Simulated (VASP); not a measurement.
SiC:

```
Si C
1.0
     3.09500    0.00000    0.00000
    -1.54750    2.68035    0.00000
     0.00000    0.00000   15.17000
Si C
6 6
Direct
  0.66667 0.33333 0.45830
  0.33333 0.66667 0.95830
  0.66667 0.33333 0.79170
  0.33333 0.66667 0.29170
  0.00000 0.00000 0.62500
  0.00000 0.00000 0.12500
  0.66667 0.33333 0.33330
  0.33333 0.66667 0.83330
  0.66667 0.33333 0.66670
  0.33333 0.66667 0.16670
  0.00000 0.00000 0.50000
  0.00000 0.00000 0.00000
```

```yaml
Program: VASP 6.6.1
Task: relaxation of cell and atoms
Functional: BLYP
Dispersion: D3(BJ)
Potentials_or_basis: VASP PAW PBE potentials, release 64 (Si, C)
Cutoff: 600 eV
k_mesh: 10 × 10 × 2
Occupations: fermi-dirac, width 0.05 eV
Spin: no spin polarisation
```

At the start: pressure -4.5 GPa; volume 10.49 Å³/atom.

**Question.** How do energy, volume and symmetry change on relaxing?

**Answer.** Over 7 steps the energy falls by 3.3 meV/atom and the volume is 10.26 Å³/atom (-2.1 %); space group P6_3mc (No. 186, to 0.1 Å) before and after.

The path:
| step | energy change (eV) | largest force (eV/Å) | pressure (GPa) | volume (Å³) |
| --- | --- | --- | --- | --- |
| 1 | 0.0000 | 0.1420 | -4.50 | 125.85 |
| 2 | -0.0013 | 0.1222 | 4.75 | 120.56 |
| 3 | -0.0399 | 0.0359 | -0.01 | 123.14 |
| 4 | -0.0398 | 0.0375 | 0.08 | 123.09 |
| 5 | -0.0400 | 0.0171 | 0.10 | 123.07 |
| 6 | -0.0400 | 0.0169 | 0.10 | 123.08 |
| 7 | -0.0400 | 0.0078 | -0.07 | 123.17 |

Final structure:
```yaml
crystal:
  lattice:
    - [3.07139, 0.00000, 0.00000]
    - [-1.53570, 2.65990, 0.00000]
    - [0.00000, 0.00000, 15.07677]
  atoms:
    - { symbol: Si, position: [0.66667, 0.33333, 0.45827] }
    - { symbol: Si, position: [0.33333, 0.66667, 0.95827] }
    - { symbol: Si, position: [0.66667, 0.33333, 0.79181] }
    - { symbol: Si, position: [0.33333, 0.66667, 0.29181] }
    - { symbol: Si, position: [0.00000, 0.00000, 0.62506] }
    - { symbol: Si, position: [0.00000, 0.00000, 0.12506] }
    - { symbol: C, position: [0.66667, 0.33333, 0.33331] }
    - { symbol: C, position: [0.33333, 0.66667, 0.83331] }
    - { symbol: C, position: [0.66667, 0.33333, 0.66687] }
    - { symbol: C, position: [0.33333, 0.66667, 0.16687] }
    - { symbol: C, position: [0.00000, 0.00000, 0.49968] }
    - { symbol: C, position: [0.00000, 0.00000, 0.99968] }
```

Caveat: the PAW data sets were made with another functional, which shifts forces and pressure a little.

Run time: the BLYP+D3(BJ) cell relaxation behind this (12 atoms in its input) took 13 min on one MPI rank of Intel Xeon Platinum 8259CL (Skylake/Cascade Lake). Launch command: `mpirun -np 1 vasp_std > vasp.out`. The host was shared with other jobs, which can slow a run.
